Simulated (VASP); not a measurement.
Here is a VASP 6.6.1 calculation.

Contents of POSCAR:

```
SnSO
1.0
    3.4272658752      0.0000000000      0.0000000000
   -1.7136329376      2.9680993135      0.0000000000
    0.0000000000      0.0000000000     29.1107887816
Sn O S
1 1 1
Direct
    0.0000000000      0.0000000000      0.3160354285
    0.3333333333      0.6666666667      0.3476726641
    0.6666666667      0.3333333333      0.2637830929
```

INCAR.step1

```
SYSTEM = SnSO
PREC = Accurate
ENCUT = 520
EDIFF = 1E-5
ISMEAR = 0
SIGMA = 0.01
LREAL = .False.
LASPH = .True.
NELM = 60
ALGO = Normal
ISIF = 2
LWAVE = .True.
LCHARG = .False.
LDIPOL = .True.
IDIPOL = 3
DIPOL = 0.5 0.5 0.309
NBANDS = 20
GGA = PE
```

Contents of INCAR.step2:

```
SYSTEM = SnSO
PREC = Accurate
ENCUT = 520
EDIFF = 1E-6
ISMEAR = 0
SIGMA = 0.01
LREAL = .False.
LASPH = .True.
NELM = 60
ALGO = Normal
ISIF = 2
LWAVE = .False.
LCHARG = .False.
LDIPOL = .True.
IDIPOL = 3
DIPOL = 0.5 0.5 0.309
GGA = PE
LHFCALC = .True.
HFSCREEN = 0.2079
PRECFOCK = Normal
NBANDS = 20
ISTART = 1
```

File KPOINTS:

```
Automatic mesh
0
Gamma
  6 6 1
  0 0 0
```

Potentials or basis: VASP PAW PBE potentials, release 64 (Sn_d, O, S).

The run is started by

```bash
$ cat potpaw_PBE.64/Sn_d/POTCAR potpaw_PBE.64/O/POTCAR potpaw_PBE.64/S/POTCAR > POTCAR
$ cp INCAR.step1 INCAR
$ mpirun -np 1 vasp_std > vasp.out
$ cp INCAR.step2 INCAR
$ mpirun -np 1 vasp_std > vasp.out
```

Task: Predict the largest force.

Result: 0.198 eV/Å.

Task: What does it give for the band gap on the k mesh?

Result: 1.77 eV.

Forces in eV/Å, atoms in the order of the input:
```
Sn   0.000  0.000 -0.097
O    0.000  0.000 -0.101
S    0.000  0.000  0.198
```

Caveat: the PAW data sets were made with another functional, which shifts forces and pressure a little; spin-orbit coupling is left out, which moves the levels of the heavy elements.

The HSE06 single point behind this (3 atoms in its input) took 59 min on one MPI rank of Intel Xeon 8259CL. The host was shared with other jobs.
